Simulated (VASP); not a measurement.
Input of a VASP 6.6.1 run:

Contents of INCAR:

```
  PREC = Accurate
  ENCUT = 750
  EDIFF = 1E-6
  ISMEAR = 0
  SIGMA = 0.01
  LREAL = False
  LASPH = True
  NELM = 120
  ALGO = Normal
  ISIF = 2
  LWAVE = False
  LCHARG = False
  GGA = PS
  NBANDS = 9
  GGA_COMPAT = False
```

The input KPOINTS:

```
regular mesh
0
Gamma
  10 10 10
```

Contents of POSCAR:

```
LiH
1.0
    1.9505650409      1.9505650409      0.0000000000
   -1.9505650409      1.9505650409      0.0000000000
    0.0000000000      1.9505650409      2.0142569606
Li H
1 1
Direct
    0.0000000000      0.0000000000      0.0000000000
    0.5000000000      0.5000000000      0.0000000000
```

Potentials or basis: VASP PAW PBE potentials, release 64 (Li_sv, H).

Launch:

```bash
$ cat potpaw_PBE.64/Li_sv/POTCAR potpaw_PBE.64/H/POTCAR > POTCAR
$ mpirun -np 1 vasp_std > vasp.out
```

(1) What does it give for the pressure?

(2) Estimate the band gap on the k mesh.

Answers

(1) 1.1 GPa.

(2) 2.33 eV (least direct gap 2.59 eV).

Caveat: the cell differs from its parent crystal (in-plane strain -0.02); the PAW data sets were made with another functional, which shifts forces and pressure a little.

Run time: the PBEsol single point behind this (2 atoms in its input) needed 11 s (wall time) on one MPI rank of Intel Xeon Platinum 8488C (Sapphire Rapids). The host was shared, so the time is rough.
